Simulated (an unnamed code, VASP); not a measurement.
## One calculation of C, two programs

Contents of INCAR:

```
ALGO = Normal
EDIFF = 1E-6
ENCUT = 520
ISIF = 2
ISMEAR = 0
LASPH = T
LCHARG = T
LELF = T
LREAL = F
LVHAR = T
LWAVE = F
NBANDS = 11
NELM = 100
PREC = Accurate
SIGMA = 0.05
```

The input KPOINTS:

```
k-points
0
Gamma
  12 12 12
```

File POSCAR:

```
C
1.0
    0.0000000000      1.7800050145      1.7376408951
    1.7800050145      0.0000000000      1.7376408951
    1.7800050145      1.7800050145      0.0000000000
C
2
Direct
    0.5000000000      0.5000000000      0.5000000000
    0.7500000000      0.7500000000      0.7500000000
```

Input for the unnamed code:

```yaml
crystal:
  lattice:
    - [0.0, 1.7800050145, 1.7376408951]
    - [1.7800050145, 0.0, 1.7376408951]
    - [1.7800050145, 1.7800050145, 0.0]
  atoms:
    - { symbol: C, position: [0.5, 0.5, 0.5] }
    - { symbol: C, position: [0.75, 0.75, 0.75] }
basis:
  ecutwfc: 520.0
kpoints:
  mp_grid: { grid: [12, 12, 12] }
hamiltonian:
  xc: lda
  pseudopotentials: { kind: paw, paw: { folder: soft_1 } }
scf:
  occupations: { method: gaussian, width: 0.05 }
output:
  forces: true
  stress: true
  eigenvalues: true
```

Alike in both runs: task single point; functional LDA; k mesh 12 × 12 × 12; occupations gaussian, width 0.05 eV; no spin polarisation.

|  | VASP | unnamed code |
| --- | --- | --- |
| version | VASP 6.6.1 | unnamed code |
| potentials or method | VASP PAW LDA potentials, release 64 (C), cutoff 520 eV | scalar-relativistic, plane waves, PAW |
| valence electrons in the cell | 8 | 8 |

```csv
,VASP,unnamed code,unnamed code less VASP
gap on the k mesh at the Fermi level (eV),3.58,3.59,+0.008
least direct gap on the mesh (eV),5.19,5.19,-0.002
pressure (GPa),1.7,0.0,-1.70
"traceless stress, the component that is largest in VASP (GPa)",14.95,14.97,+0.025
```

LDA's correlation is that of Perdew and Zunger in VASP and of Perdew and Wang (1992) in the unnamed code.

Run times:

- unnamed code: 1.1 s of wall time on 1 thread of an Arm Neoverse V2, started by `dft run input.yaml --threads 1 --pin off --max-ram 2048MiB --backend cpu --events-out ev --progress --plain --runs-dir out`.

Each time is that of a single run on a host shared with other jobs, which can slow it. A time includes anything else that the run computed. The unnamed code was a development build.
